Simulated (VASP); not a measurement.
# Ba2ScSnO5 (a cell with a defect) in VASP: notebook

Ba2ScSnO5 (a cell with a defect) is run at these levels: revPBE, PBEsol; tasks: single point.

Everything below comes from runs of VASP 6.6.1. Logs are shortened: lines on timing, memory, paths and dates and some standing lists are left out, and cuts for length are marked.

## Step 1: The cell of the first run

The cell holds a defect, 9 atoms: a = 8.244 Å, b = 4.122 Å, c = 4.122 Å, α = 90.00°, β = 90.00°, γ = 90.00°.

## Step 2: Single point, revPBE, collinear spin

File INCAR:

```
SYSTEM = Ba2ScSnO5
PREC = Accurate
ENCUT = 520
EDIFF = 1E-6
ISMEAR = -1
SIGMA = 0.05
LREAL = .False.
LASPH = .True.
NELM = 200
ALGO = Normal
ISIF = 2
LWAVE = .False.
LCHARG = .False.
ISPIN = 2
MAGMOM = 0 0 1 0 0 0 0 0 0
LORBIT = 11
LMAXMIX = 4
GGA = RE
NBANDS = 52
ISYM = 0
GGA_COMPAT = .False.
```

File KPOINTS:

```
Automatic mesh
0
Gamma
  1 1 1
  0.25 0.25 0.25
```

File POSCAR:

```
Ba2ScSnO5
1.0
    8.2443890000      0.0000000000      0.0000000000
    0.0000000000      4.1221940000      0.0000000000
    0.0000000000      0.0000000000      4.1221940000
Ba Sc Sn O
2 1 1 5
Direct
    0.0004300000      0.0230500000      0.9488060000
    0.5202190000      0.0119500000      0.0134240000
    0.2375290000      0.5014230000      0.4753160000
    0.7464160000      0.4508030000      0.5135860000
    0.7571880000      0.5075870000      0.0245080000
    0.9934690000      0.5307950000      0.4955810000
    0.4968830000      0.5550890000      0.5351590000
    0.2638690000      0.9730420000      0.4579830000
    0.7720490000      0.0316860000      0.4788800000
```

Potentials or basis: VASP PAW PBE potentials, release 64 (Ba_sv, Sc_sv, Sn_d, O).

Launch:

```
cat potpaw_PBE.64/Ba_sv/POTCAR potpaw_PBE.64/Sc_sv/POTCAR potpaw_PBE.64/Sn_d/POTCAR potpaw_PBE.64/O/POTCAR > POTCAR
mpirun -np 1 vasp_std > vasp.out
```

OUTCAR:

```text
SYSTEM = Ba2ScSnO5
   PREC = Accurate
   ENCUT = 520
   EDIFF = 1E-6
   ISMEAR = -1
   LREAL = .False.
   LASPH = .True.
   NELM = 200
   ISIF = 2
   ISPIN = 2
   LORBIT = 11
   GGA = RE
   ISYM = 0

 ion  position               nearest neighbor table
   1  0.000  0.023  0.949-   9 2.70   6 2.76   6 2.81   5 2.85   9 2.88   5 2.94   8 2.98   8 3.03
                             6 3.03   6 3.08   4 3.27   3 3.39   3 3.50   3 3.52   4 3.59   3 3.63
   2  0.520  0.012  0.013-   7 2.73   8 2.80   5 2.83   9 2.83   5 2.85   7 2.87   7 2.99   9 3.03
                             7 3.11   8 3.12   4 3.32   4 3.32   4 3.62   4 3.62   3 3.62   3 3.67
   3  0.238  0.501  0.475-   8 1.96   6 2.02   7 2.16   8 2.19   1 3.39   1 3.50   1 3.52   2 3.62
                             1 3.63   2 3.67   2 3.80   2 3.84
   4  0.746  0.451  0.514-   9 1.75   5 2.03   6 2.06   7 2.10   5 2.12   9 2.41   1 3.27   2 3.32
                             2 3.32   1 3.59   2 3.62   2 3.62   1 3.63   1 3.92
   5  0.757  0.508  0.025-   4 2.03   4 2.12   2 2.83   1 2.85   2 2.85   1 2.94
   6  0.993  0.531  0.496-   3 2.02   4 2.06   1 2.76   1 2.81   1 3.03   1 3.08
   7  0.497  0.555  0.535-   4 2.10   3 2.16   2 2.73   2 2.87   2 2.99   2 3.11
   8  0.264  0.973  0.458-   3 1.96   3 2.19   2 2.80   1 2.98   1 3.03   2 3.12
   9  0.772  0.032  0.479-   4 1.75   4 2.41   1 2.70   2 2.83   1 2.88   2 3.03

IMPORTANT INFORMATION: All symmetrisations will be switched off!
NOSYMM: (Re-)initialisation of all symmetry stuff for point group C_1.

----------------------------------------------------------------------------------------

                                     Primitive cell

  volume of cell :     140.0926

  direct lattice vectors                    reciprocal lattice vectors
     8.244389000  0.000000000  0.000000000     0.121294616  0.000000000  0.000000000
     0.000000000  4.122194000  0.000000000     0.000000000  0.242589262  0.000000000
     0.000000000  0.000000000  4.122194000     0.000000000  0.000000000  0.242589262

  length of vectors
     8.244389000  4.122194000  4.122194000     0.121294616  0.242589262  0.242589262

  position of ions in fractional coordinates (direct lattice)
     0.000430000  0.023050000  0.948806000
     0.520219000  0.011950000  0.013424000
     0.237529000  0.501423000  0.475316000
     0.746416000  0.450803000  0.513586000
     0.757188000  0.507587000  0.024508000
     0.993469000  0.530795000  0.495581000
     0.496883000  0.555089000  0.535159000
     0.263869000  0.973042000  0.457983000
     0.772049000  0.031686000  0.478880000

  ion indices of the primitive-cell ions
   primitive index   ion index
                 1           1
                 2           2
                 3           3
                 4           4
                 5           5
                 6           6
                 7           7
                 8           8
                 9           9

----------------------------------------------------------------------------------------

 KPOINTS: Automatic mesh

Automatic generation of k-mesh.
 Grid dimensions read from file:
 generate k-points for:    1    1    1

 Generating k-lattice:

  Cartesian coordinates                     Fractional coordinates (reciprocal lattice)
     0.121294616  0.000000000  0.000000000     1.000000000  0.000000000  0.000000000
     0.000000000  0.242589262  0.000000000     0.000000000  1.000000000  0.000000000
     0.000000000  0.000000000  0.242589262     0.000000000  0.000000000  1.000000000

  Length of vectors
     0.121294616  0.242589262  0.242589262

  Shift w.r.t. Gamma in fractional coordinates (k-lattice)
     0.250000000  0.250000000  0.250000000

 Subroutine IBZKPT returns following result:
 ===========================================

 Found      4 irreducible k-points:

 Following reciprocal coordinates:
            Coordinates               Weight
  0.250000  0.250000  0.250000      2.000000
  0.250000 -0.250000  0.250000      2.000000
  0.250000 -0.250000 -0.250000      2.000000
  0.250000  0.250000 -0.250000      2.000000
   k-points           NKPTS =      4   k-points in BZ     NKDIM =      4   number of bands    NBANDS=     52
   number of dos      NEDOS =    301   number of ions     NIONS =      9
   total plane-waves  NPLWV =  65536
   dimension x,y,z NGX =    64 NGY =   32 NGZ =   32
   dimension x,y,z NGXF=   128 NGYF=   64 NGZF=   64
   ions per type =               2   1   1   5
   NGX,Y,Z   is equivalent  to a cutoff of  12.91, 12.91, 12.91 a.u.
   NGXF,Y,Z  is equivalent  to a cutoff of  25.81, 25.81, 25.81 a.u.
 SYSTEM =  Ba2ScSnO5
   PREC   = accura    normal or accurate (medium, high low for compatibility)
   ISTART =      0    job   : 0-new  1-cont  2-samecut
   ICHARG =      2    charge: 1-file 2-atom 10-const
   ISPIN  =      2    spin polarized calculation?
   LNONCOLLINEAR =      F non collinear calculations
   LSORBIT =      F    spin-orbit coupling
   LASPH  =      T    aspherical Exc in radial PAW
   ENCUT  =  520.0 eV  38.22 Ry    6.18 a.u.  15.33  7.66  7.66*2*pi/ulx,y,z
   NELM   =    200;   NELMIN=  2; NELMDL= -5     # of ELM steps
   EDIFF  = 0.1E-05   stopping-criterion for ELM
   LREAL  =      F    real-space projection
   EDIFFG = 0.1E-04   stopping-criterion for IOM
   NSW    =      0    number of steps for IOM
   IBRION =     -1    ionic relax: 0-MD 1-quasi-New 2-CG
   NFREE  =      0    steps in history (QN), initial steepest desc. (CG)
   ISIF   =      2    stress and relaxation
   ISYM   =      0    0-nonsym 1-usesym 2-fastsym
   POTIM  = 0.5000    time-step for ionic-motion
   TEBEG  =    0.0;   TEEND  =   0.0 temperature during run
   PSTRESS=    0.0 pullay stress
   NELECT =      75.0000    total number of electrons
   NUPDOWN=      -1.0000    fix difference up-down
   EMIN   =  10.00;   EMAX   =-10.00  energy-range for DOS
   EFERMI =   0.00;   METHOD = LEGACY
   ISMEAR =    -1;   SIGMA  =   0.05  broadening in eV -4-tet -1-fermi 0-gaus
   EFERMI_NEDOS =   21; number of points for ismear=-14 and -15
   IALGO  =     38    algorithm
   IMIX   =      4    mixing-type and parameters
     AMIX     =   0.40;   BMIX     =  1.00
     AMIX_MAG =   1.60;   BMIX_MAG =  1.00
  volume/ion in A,a.u.               =      15.57       105.04
  Fermi-wavevector in a.u.,A,eV,Ry     =   1.329301  2.512015 24.042070  1.767042
  Thomas-Fermi vector in A             =   2.458474
   LORBIT       =     11    0 simple, 1 ext, 2 COOP (PROOUT), +10 PAW based schemes
   GGA     = RE    functional components
   LHFCALC =     F    Hartree Fock is set to
   AEXX    =    0.0000 exact exchange contribution
   IVDW    =     0    specifies the selected vdW correction
   LEPSILON=     F    determine dielectric tensor
   LRPA    =     F    only Hartree local field effects (RPA)
 spin polarized calculation
  energy-cutoff  :      520.00
  volume of cell :      140.09
 maximum number of plane-waves:      3761
 NGX is ok and might be reduce to    64
   NGX = 31   NGY = 15   NGZ = 15

 number of electron      74.9999999 magnetization       1.0000090

 Free energy of the ion-electron system (eV)
  ---------------------------------------------------
  ext. energy  EPLUGINS =         0.00000000
  ---------------------------------------------------
  free energy    TOTEN  =       -55.37627060 eV

  energy without entropy =      -55.37627051  energy(sigma->0) =      -55.37627056

 E-fermi :   5.9091     XC(G=0): -10.3999

 val. band max:        5.0932130884   @ k =   0.2500   0.2500   0.2500
 cond. band min:       6.7306105050   @ k =   0.2500   0.2500  -0.2500
 fundamental gap:      1.6373974166
 Fermi energy:         5.9090506713

 spin component 1

 k-point     1 :       0.2500    0.2500    0.2500
  band No.  band energies     occupation
      1     -43.8758      1.00000
      2     -22.6651      1.00000
      3     -22.5788      1.00000
      4     -22.5336      1.00000
      5     -21.9672      1.00000
      6     -21.8860      1.00000
[... 41 lines left out ...]
     48      10.6054      0.00000
     49      11.0334      0.00000

 k-point     2 :       0.2500   -0.2500    0.2500
  band No.  band energies     occupation
      1     -43.8758      1.00000
      2     -22.6659      1.00000
      3     -22.5781      1.00000
      4     -22.5336      1.00000
      5     -21.9679      1.00000
      6     -21.8852      1.00000
[... 41 lines left out ...]
     48      10.7164      0.00000
     49      11.0270      0.00000

 k-point     3 :       0.2500   -0.2500   -0.2500
  band No.  band energies     occupation
      1     -43.8758      1.00000
      2     -22.6653      1.00000
      3     -22.5786      1.00000
      4     -22.5335      1.00000
      5     -21.9677      1.00000
      6     -21.8855      1.00000
[... 41 lines left out ...]
     48      10.7069      0.00000
     49      11.1298      0.00000

 k-point     4 :       0.2500    0.2500   -0.2500
  band No.  band energies     occupation
      1     -43.8758      1.00000
      2     -22.6661      1.00000
      3     -22.5782      1.00000
      4     -22.5333      1.00000
      5     -21.9668      1.00000
      6     -21.8862      1.00000
[... 41 lines left out ...]
     48      10.6138      0.00000
     49      11.0721      0.00000
 Fermi energy:         5.9090506713

 spin component 2

 k-point     1 :       0.2500    0.2500    0.2500
  band No.  band energies     occupation
      1     -43.6369      1.00000
      2     -22.4148      1.00000
      3     -22.3560      1.00000
      4     -22.2628      1.00000
      5     -21.9458      1.00000
      6     -21.8491      1.00000
[... 41 lines left out ...]
     48      10.8757      0.00000
     49      11.1352      0.00000

 k-point     2 :       0.2500   -0.2500    0.2500
  band No.  band energies     occupation
      1     -43.6369      1.00000
      2     -22.4152      1.00000
      3     -22.3574      1.00000
      4     -22.2609      1.00000
      5     -21.9467      1.00000
      6     -21.8484      1.00000
[... 41 lines left out ...]
     48      10.8726      0.00000
     49      11.1462      0.00000

 k-point     3 :       0.2500   -0.2500   -0.2500
  band No.  band energies     occupation
      1     -43.6369      1.00000
      2     -22.4148      1.00000
      3     -22.3559      1.00000
      4     -22.2629      1.00000
      5     -21.9461      1.00000
      6     -21.8489      1.00000
[... 41 lines left out ...]
     48      10.9472      0.00000
     49      11.2224      0.00000

 k-point     4 :       0.2500    0.2500   -0.2500
  band No.  band energies     occupation
      1     -43.6369      1.00000
      2     -22.4158      1.00000
      3     -22.3569      1.00000
      4     -22.2610      1.00000
      5     -21.9454      1.00000
      6     -21.8496      1.00000
[... 41 lines left out ...]
     48      10.8852      0.00000
     49      11.1892      0.00000
 [bands above 49 left out]

------------------------ aborting loop because EDIFF is reached ----------------------------------------

  FORCE on cell =-STRESS in cart. coord.  units (eV):
  Direction    XX          YY          ZZ          XY          YZ          ZX
  --------------------------------------------------------------------------------------
  -------------------------------------------------------------------------------------
  Total        7.5494194     22.0465849      7.7954444     -1.2801932      0.1632239      1.4642844
  in kB       86.3393565    252.1369985     89.1530348    -14.6410007      1.8667197     16.7463705
  external PRESSURE =     142.5431299 kB  Pullay stress =       0.0000000 kB

 VOLUME and BASIS-vectors are now :
 -----------------------------------------------------------------------------
  energy-cutoff  :      520.00
  volume of cell :      140.09
      direct lattice vectors                 reciprocal lattice vectors
     8.244389000  0.000000000  0.000000000     0.121294616  0.000000000  0.000000000
     0.000000000  4.122194000  0.000000000     0.000000000  0.242589262  0.000000000
     0.000000000  0.000000000  4.122194000     0.000000000  0.000000000  0.242589262

 POSITION                                       TOTAL-FORCE (eV/Angst)
 -----------------------------------------------------------------------------------
      0.00355      0.09502      3.91116         0.188578     -0.729758      0.872998
      4.28889      0.04926      0.05534        -0.963216     -0.615862     -0.091558
      1.95828      2.06696      1.95934         1.322098     -0.489477      0.019679
      6.15374      1.85830      2.11710        -0.875335      9.554641      0.720134
      6.24255      2.09237      0.10103        -0.297218      0.200905     -1.502613
      8.19054      2.18804      2.04288         0.659827     -0.337996      0.261694
      4.09650      2.28818      2.20603         0.865542     -1.077287     -0.236527
      2.17544      4.01107      1.88789        -0.984096      1.834349      0.063792
      6.36507      0.13062      1.97404         0.083820     -8.339516     -0.107600
 -----------------------------------------------------------------------------------
    total drift:                                0.000542     -0.001274     -0.000597

  FREE ENERGIE OF THE ION-ELECTRON SYSTEM (eV)
  ---------------------------------------------------
  free  energy   TOTEN  =       -55.3762706036 eV

  energy  without entropy=      -55.3762705083  energy(sigma->0) =      -55.37627056

 total charge

# of ion       s       p       d       tot
------------------------------------------
    1        2.012   5.643   0.325   7.980
    2        2.010   5.644   0.311   7.965
    3        2.225   6.213   1.139   9.576
    4        0.931   1.273  10.478  12.681
    5        1.562   3.495   0.000   5.057
    6        1.565   3.486   0.000   5.051
    7        1.566   3.438   0.000   5.004
    8        1.569   3.446   0.000   5.015
    9        1.572   3.571   0.000   5.143
--------------------------------------------------
tot         15.012  36.208  12.252  63.472

 magnetization (x)

# of ion       s       p       d       tot
------------------------------------------
    1        0.005   0.011   0.042   0.058
    2        0.002   0.006   0.021   0.030
    3        0.047   0.020   0.273   0.340
    4       -0.000  -0.000   0.000  -0.000
    5        0.000   0.007   0.000   0.007
    6        0.000  -0.003   0.000  -0.003
    7        0.001   0.002   0.000   0.003
    8        0.001  -0.010   0.000  -0.010
    9       -0.000  -0.000   0.000  -0.000
--------------------------------------------------
tot          0.056   0.032   0.336   0.425
```

Run time: 1.7 min. Hardware: 1 thread of Intel Xeon (Emerald Rapids), shared host; peak memory 0.32 GiB.

Results:

```
Free energy                                           : -55.3763 eV
Pressure                                              : 14.3 GPa
Largest force                                         : 9.622 eV/Å
Band gap on the k mesh                                : 1.64 eV
Net moment                                            : 1.00 μB per cell
Site moments                                          : Ba +0.06, +0.03; Sc +0.34; Sn -0.00; O +0.01, -0.00, +0.00, -0.01 (each value once) μB
Valence electrons inside the program's atomic spheres : Ba 7.98, 7.96; Sc 9.58; Sn 12.68; O 5.06, 5.05, 5.00, 5.01, 5.14
```

Forces on the atoms (eV/Å):
```
Ba   0.189 -0.730  0.873
Ba  -0.963 -0.616 -0.092
Sc   1.322 -0.489  0.020
Sn  -0.875  9.555  0.720
O   -0.297  0.201 -1.503
O    0.660 -0.338  0.262
O    0.866 -1.077 -0.237
O   -0.984  1.834  0.064
O    0.084 -8.340 -0.108
```

Levels at points of the mesh, in eV from the valence-band top:
Spin up:
```csv
k point,band 35,band 36,band 37,band 38,band 39,band 40,band 41,band 42
"(0.25, 0.25, 0.25)",-2.51,-2.33,-1.88,0.00,2.53,2.76,2.92,3.66
```
Spin down:
```tsv
k point	band 34	band 35	band 36	band 37	band 38	band 39	band 40	band 41
(0.25, 0.25, 0.25)	-2.52	-2.50	-2.33	-1.88	1.68	2.67	3.12	3.23
```

Caveat: the k points lie up to 0.76 Å⁻¹ apart; the PAW data sets were made with another functional, which shifts forces and pressure a little; spin-orbit coupling is left out, which moves the levels of the heavy elements.

(Part 1 of 2 ends here.)
